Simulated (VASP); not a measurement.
# BN in VASP: notebook

BN is run at these levels: PBE+D3(BJ); tasks: single point.

All numbers are computed with VASP 6.6.1; they aren't measurements. Logs are shortened: lines on timing, memory, paths and dates and some standing lists are left out, and cuts for length are marked.

## 1. The cell of the first run

The cell holds a slab with vacuum, 24 atoms: a = 4.202 Å, b = 4.402 Å, c = 20.353 Å, α = 90.00°, β = 90.00°, γ = 90.00°.

## 2. Single point, PBE+D3(BJ)

INCAR reads:

```
SYSTEM = BN
PREC     = Accurate       ! precision mode
ENCUT    = 520            ! plane-wave cutoff, eV
EDIFF    = 1E-6           ! SCF threshold, eV
ISMEAR   = 0              ! smearing method
SIGMA    = 0.03           ! smearing width, eV
LREAL    = .False.        ! projectors in reciprocal space
LASPH    = .True.         ! aspherical terms in the spheres
NELM     = 120            ! most SCF steps
ALGO     = Normal         ! electronic algorithm
ISIF     = 2              ! what is computed and relaxed
LWAVE    = .False.        ! write WAVECAR
LCHARG   = .False.        ! write CHGCAR
LDIPOL   = .True.       
IDIPOL   = 3            
DIPOL    = 0.5 0.5 0.500
GGA      = PE             ! functional
IVDW     = 12             ! dispersion correction
NBANDS   = 66             ! bands
GGA_COMPAT= .False.      
NELMDL   = -8
```

KPOINTS reads:

```
Automatic mesh
0
Gamma
  4 4 1
  0 0 0
```

POSCAR reads:

```
BN
1.0
    4.2022385564      0.0000000000      0.0000000000
    0.0000000000      4.4017539394      0.0000000000
    0.0000000000      0.0000000000     20.3533844840
B N
12 12
Direct
   -0.0242261313      0.6309028840      0.3538541439
    0.4757738687      0.3690971160      0.3538541439
    0.0002122842      0.1650242590      0.4036851463
    0.5002122842      0.8349757410      0.4036851463
   -0.0015079698      0.6662470030      0.4693017049
    0.4984920302      0.3337529970      0.4693017049
   -0.0015079718      0.1662470082      0.5306982942
    0.4984920282      0.8337529918      0.5306982942
    0.0002122813      0.6650242536      0.5963148573
    0.5002122813      0.3349757464      0.5963148573
   -0.0242261589      0.1309028664      0.6461458577
    0.4757738411      0.8690971336      0.6461458577
    0.6425810426      0.6553467970      0.3455901705
    0.1425810426      0.3446532030      0.3455901705
    0.6274169255      0.1632905244      0.4043796555
    0.1274169255      0.8367094756      0.4043796555
    0.6245238808      0.6672190368      0.4691673881
    0.1245238808      0.3327809632      0.4691673881
    0.6245238778      0.1672190402      0.5308326104
    0.1245238778      0.8327809598      0.5308326104
    0.6274169184      0.6632905263      0.5956203448
    0.1274169184      0.3367094737      0.5956203448
    0.6425810212      0.1553467963      0.6544098265
    0.1425810212      0.8446532037      0.6544098265
```

Potentials or basis: VASP PAW PBE potentials, release 64 (B, N).

The run is started by

```console
cat potpaw_PBE.64/B/POTCAR potpaw_PBE.64/N/POTCAR > POTCAR
mpirun -np 1 vasp_std > vasp.out
```

OUTCAR:

```text
SYSTEM = BN
   PREC = Accurate
   ENCUT = 520
   EDIFF = 1E-6
   ISMEAR = 0
   LREAL = .False.
   LASPH = .True.
   NELM = 120
   ISIF = 2
   GGA = PE
   IVDW = 12
   NELMDL = -8
 IVDW          = 12

 ion  position               nearest neighbor table
   1  0.976  0.631  0.354-  13 1.41  14 1.45  16 1.51
   2  0.476  0.369  0.354-  14 1.41  13 1.45  15 1.51
   3  0.000  0.165  0.404-  16 1.54  14 1.54  15 1.57  18 1.61
   4  0.500  0.835  0.404-  15 1.54  13 1.54  16 1.57  17 1.61
   5  0.998  0.666  0.469-  20 1.54  18 1.56  17 1.57  16 1.61
   6  0.498  0.334  0.469-  19 1.54  17 1.56  18 1.57  15 1.61
   7  0.998  0.166  0.531-  18 1.54  20 1.56  19 1.57  22 1.61
   8  0.498  0.834  0.531-  17 1.54  19 1.56  20 1.57  21 1.61
   9  0.000  0.665  0.596-  22 1.54  24 1.54  21 1.57  20 1.61
  10  0.500  0.335  0.596-  21 1.54  23 1.54  22 1.57  19 1.61
  11  0.976  0.131  0.646-  23 1.41  24 1.45  22 1.51
  12  0.476  0.869  0.646-  24 1.41  23 1.45  21 1.51
  13  0.643  0.655  0.346-   1 1.41   2 1.45   4 1.54
  14  0.143  0.345  0.346-   2 1.41   1 1.45   3 1.54
  15  0.627  0.163  0.404-   2 1.51   4 1.54   3 1.57   6 1.61
  16  0.127  0.837  0.404-   1 1.51   3 1.54   4 1.57   5 1.61
  17  0.625  0.667  0.469-   8 1.54   6 1.56   5 1.57   4 1.61
  18  0.125  0.333  0.469-   7 1.54   5 1.56   6 1.57   3 1.61
  19  0.625  0.167  0.531-   6 1.54   8 1.56   7 1.57  10 1.61
  20  0.125  0.833  0.531-   5 1.54   7 1.56   8 1.57   9 1.61
  21  0.627  0.663  0.596-  12 1.51  10 1.54   9 1.57   8 1.61
  22  0.127  0.337  0.596-  11 1.51   9 1.54  10 1.57   7 1.61
  23  0.643  0.155  0.654-  11 1.41  12 1.45  10 1.54
  24  0.143  0.845  0.654-  12 1.41  11 1.45   9 1.54

  LATTYP: Found a simple orthorhombic cell.
 ALAT       =     4.2022385564
 B/A-ratio  =     1.0474783571
 C/A-ratio  =     4.8434624096

  Lattice vectors:

 A1 = (   4.2022385564,   0.0000000000,   0.0000000000)
 A2 = (   0.0000000000,   4.4017539394,   0.0000000000)
 A3 = (   0.0000000000,   0.0000000000,  20.3533844840)

Analysis of symmetry for initial positions (statically):
=====================================================================
 Subroutine PRICEL returns:
 Original cell was already a primitive cell.

 Routine SETGRP: Setting up the symmetry group for a
 simple orthorhombic supercell.

 Subroutine GETGRP returns: Found  4 space group operations
 (whereof  1 operations were pure point group operations)
 out of a pool of  8 trial point group operations.

The static configuration has the point symmetry C_1 .
 The point group associated with its full space group is C_2v.

Analysis of symmetry for dynamics (positions and initial velocities):
=====================================================================
 Subroutine PRICEL returns:
 Original cell was already a primitive cell.

 Routine SETGRP: Setting up the symmetry group for a
 simple orthorhombic supercell.

 Subroutine GETGRP returns: Found  4 space group operations
 (whereof  1 operations were pure point group operations)
 out of a pool of  8 trial point group operations.

The dynamic configuration has the point symmetry C_1 .
 The point group associated with its full space group is C_2v.

 Subroutine INISYM returns: Found  4 space group operations
 (whereof  1 operations are pure point group operations),
 and found     1 'primitive' translations

----------------------------------------------------------------------------------------

                                     Primitive cell

  volume of cell :     376.4810

  direct lattice vectors                    reciprocal lattice vectors
     4.202238556  0.000000000  0.000000000     0.237968403  0.000000000  0.000000000
     0.000000000  4.401753939  0.000000000     0.000000000  0.227182167  0.000000000
     0.000000000  0.000000000 20.353384484     0.000000000  0.000000000  0.049131878

  length of vectors
     4.202238556  4.401753939 20.353384484     0.237968403  0.227182167  0.049131878

  position of ions in fractional coordinates (direct lattice)
     0.975773869  0.630902884  0.353854144
     0.475773869  0.369097116  0.353854144
     0.000212284  0.165024259  0.403685146
     0.500212284  0.834975741  0.403685146
     0.998492030  0.666247003  0.469301705
     0.498492030  0.333752997  0.469301705
[... 16 lines left out ...]
     0.642581021  0.155346796  0.654409827
     0.142581021  0.844653204  0.654409827

  ion indices of the primitive-cell ions
   primitive index   ion index
                 1           1
                 2           2
                 3           3
                 4           4
                 5           5
                 6           6
[... 16 lines left out ...]
                23          23
                24          24

----------------------------------------------------------------------------------------

 KPOINTS: Automatic mesh

Automatic generation of k-mesh.
 Grid dimensions read from file:
 generate k-points for:    4    4    1

 Generating k-lattice:

  Cartesian coordinates                     Fractional coordinates (reciprocal lattice)
     0.059492101  0.000000000  0.000000000     0.250000000  0.000000000  0.000000000
     0.000000000  0.056795542  0.000000000     0.000000000  0.250000000  0.000000000
     0.000000000  0.000000000  0.049131878     0.000000000  0.000000000  1.000000000

  Length of vectors
     0.059492101  0.056795542  0.049131878

  Shift w.r.t. Gamma in fractional coordinates (k-lattice)
     0.000000000  0.000000000  0.000000000

 Subroutine IBZKPT returns following result:
 ===========================================

 Found      9 irreducible k-points:

 Following reciprocal coordinates:
            Coordinates               Weight
  0.000000  0.000000  0.000000      1.000000
  0.250000  0.000000  0.000000      2.000000
  0.500000  0.000000  0.000000      1.000000
  0.000000  0.250000  0.000000      2.000000
  0.250000  0.250000  0.000000      4.000000
  0.500000  0.250000  0.000000      2.000000
  0.000000  0.500000  0.000000      1.000000
  0.250000  0.500000  0.000000      2.000000
  0.500000  0.500000  0.000000      1.000000
   k-points           NKPTS =      9   k-points in BZ     NKDIM =      9   number of bands    NBANDS=     66
   number of dos      NEDOS =    301   number of ions     NIONS =     24
   total plane-waves  NPLWV = 184320
   dimension x,y,z NGX =    32 NGY =   36 NGZ =  160
   dimension x,y,z NGXF=    64 NGYF=   72 NGZF=  320
   ions per type =              12  12
   NGX,Y,Z   is equivalent  to a cutoff of  12.66, 13.60, 13.07 a.u.
   NGXF,Y,Z  is equivalent  to a cutoff of  25.32, 27.19, 26.14 a.u.
 SYSTEM =  BN
   PREC   = accura    normal or accurate (medium, high low for compatibility)
   ISTART =      0    job   : 0-new  1-cont  2-samecut
   ICHARG =      2    charge: 1-file 2-atom 10-const
   ISPIN  =      1    spin polarized calculation?
   LNONCOLLINEAR =      F non collinear calculations
   LSORBIT =      F    spin-orbit coupling
   LASPH  =      T    aspherical Exc in radial PAW
   ENCUT  =  520.0 eV  38.22 Ry    6.18 a.u.   7.81  8.18 37.84*2*pi/ulx,y,z
   NELM   =    120;   NELMIN=  2; NELMDL= -8     # of ELM steps
   EDIFF  = 0.1E-05   stopping-criterion for ELM
   LREAL  =      F    real-space projection
   EDIFFG = 0.1E-04   stopping-criterion for IOM
   NSW    =      0    number of steps for IOM
   IBRION =     -1    ionic relax: 0-MD 1-quasi-New 2-CG
   NFREE  =      0    steps in history (QN), initial steepest desc. (CG)
   ISIF   =      2    stress and relaxation
   ISYM   =      2    0-nonsym 1-usesym 2-fastsym
   POTIM  = 0.5000    time-step for ionic-motion
   TEBEG  =    0.0;   TEEND  =   0.0 temperature during run
   PSTRESS=    0.0 pullay stress
   NELECT =      96.0000    total number of electrons
   NUPDOWN=      -1.0000    fix difference up-down
   EMIN   =  10.00;   EMAX   =-10.00  energy-range for DOS
   EFERMI =   0.00;   METHOD = LEGACY
   ISMEAR =     0;   SIGMA  =   0.03  broadening in eV -4-tet -1-fermi 0-gaus
   EFERMI_NEDOS =   21; number of points for ismear=-14 and -15
   IALGO  =     38    algorithm
   IMIX   =      4    mixing-type and parameters
     AMIX     =   0.40;   BMIX     =  1.00
     AMIX_MAG =   1.60;   BMIX_MAG =  1.00
  volume/ion in A,a.u.               =      15.69       105.86
  Fermi-wavevector in a.u.,A,eV,Ry     =   1.038128  1.961777 14.663129  1.077710
  Thomas-Fermi vector in A             =   2.172598
   LORBIT       =      0    0 simple, 1 ext, 2 COOP (PROOUT), +10 PAW based schemes
   GGA     = PE    functional components
   LHFCALC =     F    Hartree Fock is set to
   AEXX    =    0.0000 exact exchange contribution
   IVDW    =    12    specifies the selected vdW correction
   LEPSILON=     F    determine dielectric tensor
   LRPA    =     F    only Hartree local field effects (RPA)
 non-spin polarized calculation
 Gauss-broadening in eV      SIGMA  =   0.03
  energy-cutoff  :      520.00
  volume of cell :      376.48
 maximum number of plane-waves:     10156
 NGX is ok and might be reduce to    32
   NGX = 15   NGY = 17   NGZ = 75

 number of electron      95.9999980 magnetization

 dipolmoment           0.000000      0.000000      0.000002 electrons x Angstroem

 Free energy of the ion-electron system (eV)
  ---------------------------------------------------
  ext. energy  EPLUGINS =         0.00000000
  ---------------------------------------------------
  free energy    TOTEN  =      -203.85101958 eV

  energy without entropy =     -203.85101958  energy(sigma->0) =     -203.85101958

 E-fermi :  -1.3025     XC(G=0):  -5.6068

 val. band max:       -1.4383001043   @ k =   0.0000   0.0000   0.0000
 cond. band min:       2.5659392425   @ k =   0.2500   0.5000   0.0000
 fundamental gap:      4.0042393468
 Fermi energy:        -1.3024660028

 k-point     1 :       0.0000    0.0000    0.0000
  band No.  band energies     occupation
      1     -21.3439      2.00000
      2     -20.3506      2.00000
      3     -18.6271      2.00000
      4     -17.2732      2.00000
      5     -17.2728      2.00000
      6     -16.7616      2.00000
[... 556 lines left out ...]
     59       7.6940      0.00000
     60       7.6940      0.00000
 [bands above 60 left out]

------------------------ aborting loop because EDIFF is reached ----------------------------------------

 vacuum level on the upper side and lower side of the slab       (xc-potential included)        -0.095        -0.095

 Edisp (eV)   -3.88191

 E8    (eV) :    -1.1976

  FORCE on cell =-STRESS in cart. coord.  units (eV):
  Direction    XX          YY          ZZ          XY          YZ          ZX
  --------------------------------------------------------------------------------------
  -------------------------------------------------------------------------------------
  Total       3.35120     7.39566     0.37971     0.00000     0.00000     0.00000
  in kB      14.26159    31.47346     1.61593     0.00000     0.00000     0.00000
  external pressure =       15.78 kB  Pullay stress =        0.00 kB

 VOLUME and BASIS-vectors are now :
 -----------------------------------------------------------------------------
  energy-cutoff  :      520.00
  volume of cell :      376.48
      direct lattice vectors                 reciprocal lattice vectors
     4.202238556  0.000000000  0.000000000     0.237968403  0.000000000  0.000000000
     0.000000000  4.401753939  0.000000000     0.000000000  0.227182167  0.000000000
     0.000000000  0.000000000 20.353384484     0.000000000  0.000000000  0.049131878

 POSITION                                       TOTAL-FORCE (eV/Angst)
 -----------------------------------------------------------------------------------
      4.10043      2.77708      7.20213        -0.019565      0.003082     -0.029107
      1.99932      1.62467      7.20213        -0.019565     -0.003082     -0.029107
      0.00089      0.72640      8.21636         0.023724     -0.032977     -0.007690
      2.10201      3.67536      8.21636         0.023724      0.032977     -0.007690
      4.19590      2.93266      9.55188        -0.005558     -0.012322      0.044007
      2.09478      1.46910      9.55188        -0.005558      0.012322      0.044007
[... 16 lines left out ...]
      2.70028      0.68380     13.31945         0.002264      0.011979      0.028530
      0.59916      3.71796     13.31945         0.002264     -0.011979      0.028530
 -----------------------------------------------------------------------------------
    total drift:                                0.002585     -0.000057      0.000472

  FREE ENERGIE OF THE ION-ELECTRON SYSTEM (eV)
  ---------------------------------------------------
  free  energy   TOTEN  =      -207.7329336911 eV

  energy  without entropy=     -207.7329336911  energy(sigma->0) =     -207.73293369

 vacuum level on the upper side and lower side of the slab         5.124         5.124
```

Wall time 13 min (1 thread of Oxide Virtual Turin-like, shared host); peak memory 0.49 GiB.

Results:

```
Free energy                : -207.7329 eV
Largest force              : 0.048 eV/Å
Band gap on the k mesh     : 4.00 eV (least direct gap 4.26 eV)
Dispersion energy per atom : -0.162 eV
```

Forces on the atoms (eV/Å):
```
B   -0.020  0.003 -0.029
B   -0.020 -0.003 -0.029
B    0.024 -0.033 -0.008
B    0.024  0.033 -0.008
B   -0.006 -0.012  0.044
B   -0.006  0.012  0.044
B   -0.006 -0.012 -0.044
B   -0.006  0.012 -0.044
B    0.024 -0.033  0.008
B    0.024  0.033  0.008
B   -0.020  0.003  0.029
B   -0.020 -0.003  0.029
N    0.002  0.012 -0.029
N    0.002 -0.012 -0.029
N   -0.016  0.000  0.016
N   -0.016  0.000  0.016
N    0.015  0.008 -0.045
N    0.015 -0.008 -0.045
N    0.015  0.008  0.045
N    0.015 -0.008  0.045
N   -0.016  0.000 -0.016
N   -0.016  0.000 -0.016
N    0.002  0.012  0.029
N    0.002 -0.012  0.029
```

## 3. Single point, PBE+D3(BJ)

INCAR reads:

```
PREC = Accurate
ENCUT = 520
EDIFF = 1E-6
ISMEAR = 0
SIGMA = 0.03
LREAL = False
LASPH = True
NELM = 120
ALGO = Normal
ISIF = 2
LWAVE = False
LCHARG = False
LDIPOL = True
IDIPOL = 3
DIPOL = 0.5 0.5 0.500
GGA = PE
IVDW = 12
NBANDS = 66
GGA_COMPAT = False
NELMDL = -8
```

KPOINTS reads:

```
regular mesh
0
Gamma
  6 6 1
```

POSCAR reads:

```
BN
1.0
    4.2022385564      0.0000000000      0.0000000000
    0.0000000000      4.4017539394      0.0000000000
    0.0000000000      0.0000000000     20.3533844840
B N
12 12
Direct
   -0.0245293015      0.6306418989      0.3538323121
    0.4754706985      0.3693581011      0.3538323121
    0.0004074579      0.1646965239      0.4036015110
    0.5004074579      0.8353034761      0.4036015110
   -0.0013640790      0.6659807667      0.4693937688
    0.4986359210      0.3340192333      0.4693937688
   -0.0013640767      0.1659807672      0.5306062308
    0.4986359233      0.8340192328      0.5306062308
    0.0004074648      0.6646965204      0.5963984894
    0.5004074648      0.3353034796      0.5963984894
   -0.0245292894      0.1306418990      0.6461676882
    0.4754707106      0.8693581010      0.6461676882
    0.6424092704      0.6555175270      0.3454835153
    0.1424092704      0.3444824730      0.3454835153
    0.6273162276      0.1635604957      0.4043778649
    0.1273162276      0.8364395043      0.4043778649
    0.6247604030      0.6674407432      0.4691013305
    0.1247604030      0.3325592568      0.4691013305
    0.6247604053      0.1674407457      0.5308986687
    0.1247604053      0.8325592543      0.5308986687
    0.6273162347      0.6635604957      0.5956221352
    0.1273162347      0.3364395043      0.5956221352
    0.6424092829      0.1555175284      0.6545164852
    0.1424092829      0.8444824716      0.6545164852
```

Potentials or basis: VASP PAW PBE potentials, release 64 (B, N).

The run is started by

```console
cat potpaw_PBE.64/B/POTCAR potpaw_PBE.64/N/POTCAR > POTCAR
mpirun -np 1 vasp_std > vasp.out
```

Run time: 22 min. Hardware: 1 thread of Oxide Virtual Turin-like, shared host; peak memory 0.57 GiB.

It converged, with:

* Free energy: -207.7339 eV
* Largest force: 0.036 eV/Å
* Band gap on the k mesh: 3.98 eV (least direct gap 4.26 eV)
* Dispersion energy per atom: -0.162 eV

Forces in eV/Å, atoms in the order of the input:
```
B    0.004  0.015 -0.032
B    0.004 -0.015 -0.032
B   -0.005 -0.008  0.004
B   -0.005  0.008  0.004
B   -0.003  0.002 -0.009
B   -0.003 -0.002 -0.009
B   -0.003  0.002  0.009
B   -0.003 -0.002  0.009
B   -0.005 -0.008 -0.004
B   -0.005  0.008 -0.004
B    0.004  0.015  0.032
B    0.004 -0.015  0.032
N   -0.002  0.013 -0.011
N   -0.002 -0.013 -0.011
N    0.003 -0.004  0.009
N    0.003  0.004  0.009
N    0.003  0.000 -0.008
N    0.003  0.000 -0.008
N    0.003  0.000  0.008
N    0.003  0.000  0.008
N    0.003 -0.004 -0.009
N    0.003  0.004 -0.009
N   -0.002  0.013  0.011
N   -0.002 -0.013  0.011
```

Levels at points of the mesh, in eV from the valence-band top:
| k point | band 44 | band 45 | band 46 | band 47 | band 48 | band 49 | band 50 | band 51 | band 52 | band 53 |
| --- | --- | --- | --- | --- | --- | --- | --- | --- | --- | --- |
| (0.00, 0.00, 0.00) | -0.82 | -0.61 | -0.27 | -0.22 | 0.00 | 4.26 | 4.38 | 5.80 | 5.99 | 6.05 |
| (0.50, 0.00, 0.00) | -2.18 | -0.75 | -0.75 | -0.58 | -0.58 | 5.01 | 5.01 | 5.10 | 5.10 | 7.79 |
| (0.00, 0.50, 0.00) | -1.14 | -0.84 | -0.84 | -0.64 | -0.64 | 4.31 | 4.31 | 6.19 | 6.19 | 7.49 |
| (0.50, 0.50, 0.00) | -2.72 | -1.14 | -1.14 | -1.14 | -1.14 | 4.33 | 4.33 | 4.33 | 4.33 | 7.69 |
